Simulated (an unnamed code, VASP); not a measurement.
## One calculation of ZnS, two programs

```
Zn S
1.0
     2.70465   -2.70465    0.00000
     2.70465    0.00000   -2.70465
     7.21222    4.50784    4.50784
Zn S
3 3
Direct
  0.62499 0.62499 0.12503
  0.73613 0.73613 0.79170
  0.18056 0.18056 0.45837
  0.37502 0.37502 0.87503
  0.81945 0.81945 0.54170
  0.26388 0.26388 0.20837
```

Alike in both runs: task single point; functional PBE; k mesh 8 × 8 × 3; occupations gaussian, width 0.05 eV; no spin polarisation.

|  | VASP | unnamed code |
| --- | --- | --- |
| version | VASP 6.6.1 | unnamed code |
| potentials or method | VASP PAW PBE potentials, release 64 (Zn, S) | scalar-relativistic, plane waves, PAW |
| plane-wave cutoff (eV) | 520 | 420 |
| valence electrons in the cell | 54 | 54 |

The unnamed code gave:

```
gap on the k mesh at the Fermi level (eV)                     : 0.90
least direct gap on the mesh (eV)                             : 0.90
pressure (GPa)                                                : 1.2
traceless stress, the component that is largest in VASP (GPa) : 1.67
rms of the force components (eV/Å)                            : 0.118
```

Task: What did VASP give for the same quantities?

Result: gap on the k mesh at the Fermi level (eV): 0.90; least direct gap on the mesh (eV): 0.90; pressure (GPa): 1.3; traceless stress, the component that is largest in VASP (GPa): 1.66; rms of the force components (eV/Å): 0.116.

Atom by atom the forces differ by 0.004 eV/Å (rms over components).

Time and hardware:

|  | VASP | unnamed code |
| --- | --- | --- |
| wall time | not given | 10 s |
| run on | 1 core | 2 threads |
| processor | AMD EPYC 7R13 (Zen 3) | Intel Xeon Platinum 8259CL (Skylake/Cascade Lake) |
| launch command | `mpirun -np 1 vasp_std > vasp.out` | `dft run input.yaml --threads 2 --pin off --max-ram 5120MiB --backend cpu --events-out ev --progress --plain --runs-dir out` |

Each time is that of a single run on a shared host, so it is rough. A run may also have computed things that aren't shown. The unnamed code was a development build. These times show the scale of the cost.
